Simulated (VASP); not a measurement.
**Ti4CuS8: single point with PBE**

Slab: Ti4CuS8, a slab with vacuum.

```
Ti S Cu
1.0
     6.82000    0.00000    0.00000
    -3.41000    5.90629    0.00000
     0.00000    0.00000   14.90000
Ti S Cu
4 8 1
Direct
  0.99815 0.99630 0.16940
  0.99815 0.50185 0.16940
  0.50000 0.00000 0.15894
  0.50370 0.50185 0.16940
  0.34428 0.15572 0.26756
  0.16667 0.33333 0.07643
  0.34428 0.68855 0.26756
  0.16170 0.83085 0.07127
  0.81145 0.15572 0.26756
  0.66915 0.33830 0.07127
  0.83333 0.66667 0.26719
  0.66915 0.83085 0.07127
  0.16667 0.33333 0.30364
```

```json
{
 "Program": "VASP 6.6.1",
 "Task": "single point",
 "Functional": "PBE",
 "Potentials or basis": "VASP PAW PBE potentials, release 64 (Ti_sv, S, Cu)",
 "Cutoff": "520 eV",
 "k mesh": "3 × 3 × 1",
 "Occupations": "gaussian, width 0.05 eV",
 "Spin": "no spin polarisation",
 "Dipole correction": "no",
 "Further INCAR settings": "ALGO = Normal; EDIFF = 1e-07; NBANDS = 66"
}
```

```
Largest force : 0.018 eV/Å
```

Forces in eV/Å, atoms in the order of the input:
```
Ti   0.000  0.011  0.014
Ti   0.010 -0.006  0.014
Ti   0.000  0.000  0.003
Ti  -0.010 -0.006  0.014
S    0.012 -0.007 -0.004
S    0.000  0.000 -0.011
S    0.000  0.014 -0.004
S   -0.001 -0.001 -0.010
S   -0.012 -0.007 -0.004
S    0.000  0.001 -0.010
S    0.000  0.000  0.002
S    0.001 -0.001 -0.010
Cu   0.000  0.000  0.007
```

Levels at points of the mesh, in eV from the Fermi level:
| k point | band 51 | band 52 | band 53 | band 54 | band 55 | band 56 |
| --- | --- | --- | --- | --- | --- | --- |
| (0.00, 0.00, 0.00) | -1.57 | -0.26 | -0.26 | -0.21 | 0.02 | 0.02 |

It took 3.6 min on 1 thread of AMD EPYC 9R45 96-Core Processor (Zen 5), on a shared host, peak memory 0.68 GiB.

With open d or f shells a metallic result of PBE can be an artefact of self-interaction; +U or a hybrid may open a gap.
